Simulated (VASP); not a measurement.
Input of a VASP 6.6.1 run:

INCAR

```
SYSTEM = LiNbO3
PREC = Accurate
ENCUT = 520
EDIFF = 1E-7
ISMEAR = 0
SIGMA = 0.05
LREAL = .FALSE.
LASPH = .TRUE.
NELM = 80
ALGO = Normal
ISIF = 2
LWAVE = .FALSE.
LCHARG = .FALSE.
GGA = PE
NBANDS = 45
```

Contents of KPOINTS:

```
regular mesh
0
G
  6 6 6
  0 0 0
```

The input POSCAR:

```
LiNbO3
1.0
    2.5948427099      1.7228531076      4.6721811297
   -2.5948427099      1.7228531076      4.6721811297
    0.0000000000     -3.4457062152      4.6721811297
Li Nb O
2 2 6
Direct
    0.2816289705      0.2816289705      0.2816289705
    0.7816289705      0.7816289705      0.7816289705
    0.0004207091      0.0004207091      0.0004207091
    0.5004207091      0.5004207091      0.5004207091
    0.1105883052      0.3579662670      0.7210657481
    0.7210657481      0.1105883052      0.3579662670
    0.3579662670      0.7210657481      0.1105883052
    0.2210657481      0.8579662670      0.6105883052
    0.8579662670      0.6105883052      0.2210657481
    0.6105883052      0.2210657481      0.8579662670
```

Potentials or basis: VASP PAW PBE potentials, release 64 (Li_sv, Nb_sv, O).

The run is started by

```sh
$ cat potpaw_PBE.64/Li_sv/POTCAR potpaw_PBE.64/Nb_sv/POTCAR potpaw_PBE.64/O/POTCAR > POTCAR
$ mpirun -np 1 vasp_std > vasp.out
```

Q: What does it give for the largest force?

A: 1.757 eV/Å.

Q: What does it give for the band gap on the k mesh?

A: 2.47 eV (least direct gap 2.53 eV).

Forces in eV/Å, atoms in the order of the input:
```
Li  -0.048 -0.104 -0.062
Li   0.048 -0.104 -0.062
Nb  -1.335  0.262  0.911
Nb   1.335  0.262  0.911
O    0.876 -1.363 -0.316
O    0.211  1.706 -0.363
O   -0.873 -0.501 -0.170
O    0.873 -0.501 -0.170
O   -0.876 -1.363 -0.316
O   -0.211  1.706 -0.363
```

Caveat: the cell differs from its parent crystal (strain +0.1500 x Voigt [0, 1, 0, 0, 0, 0]); forces of over 1 eV/Å act on the atoms, so gaps and moduli don't describe the material at rest. A k mesh can miss the band edges.

Timing: the PBE single point behind this (10 atoms in its input) took 22 min on one MPI rank of Intel Xeon 8259CL. The host was shared with other jobs.
